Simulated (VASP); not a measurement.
A run of VASP 6.6.1 is set up as follows.

Contents of INCAR:

```
PREC = Accurate
ENCUT = 1340
EDIFF = 1E-6
ISMEAR = 0
SIGMA = 0.05
LREAL = False
LASPH = True
NELM = 120
ALGO = Normal
ISIF = 2
LWAVE = False
LCHARG = True
GGA = PE
LELF = True
LVHAR = True
NBANDS = 28
GGA_COMPAT = False
```

Contents of KPOINTS:

```
Automatic mesh
0
Gamma
  8 8 8
```

POSCAR

```
BaTiO3
1.0
    4.0192501416      0.0000000000      0.0000000000
    0.0000000000      4.0192501416      0.0000000000
    0.0000000000      0.0000000000      4.0192501416
Ba Ti O
1 1 3
Direct
    0.5000000000      0.5000000000      0.5000000000
    0.0000000000      0.0000000000      0.0000000000
    0.5000000000     -0.0175930026     -0.0175930026
    0.0000000000      0.5000000000      0.0000000000
    0.0000000000      0.0000000000      0.5000000000
```

Potentials or basis: VASP PAW PBE potentials, release 64 (Ba_sv, Ti_sv, O_h).

The run is started by

```sh
$ cat potpaw_PBE.64/Ba_sv/POTCAR potpaw_PBE.64/Ti_sv/POTCAR potpaw_PBE.64/O_h/POTCAR > POTCAR
$ mpirun -np 1 vasp_std > vasp.out
```

Question: Estimate the band gap on the k mesh.

Answer: 1.71 eV (least direct gap 1.88 eV).

Question: What does it give for the pressure?

Answer: 1.6 GPa.

Question: Predict the largest force.

Answer: 0.557 eV/Å.

Stress tensor (GPa, compression positive):
```
1.50 0.00 0.00
0.00 1.65 0.08
0.00 0.08 1.65
```

Caveat: the cell differs from its parent crystal (atom 3 (O) moved +0.100 Å towards its neighbour atom 1 (Ba) at 2.842 Å); spin-orbit coupling is left out, which moves the levels of the heavy elements. A k mesh can miss the band edges.

Cost: the PBE single point behind this (5 atoms in its input) needed 6.8 min on one MPI rank of Intel Xeon 6975P-C (Granite Rapids). The host was shared with other jobs, which can slow a run.
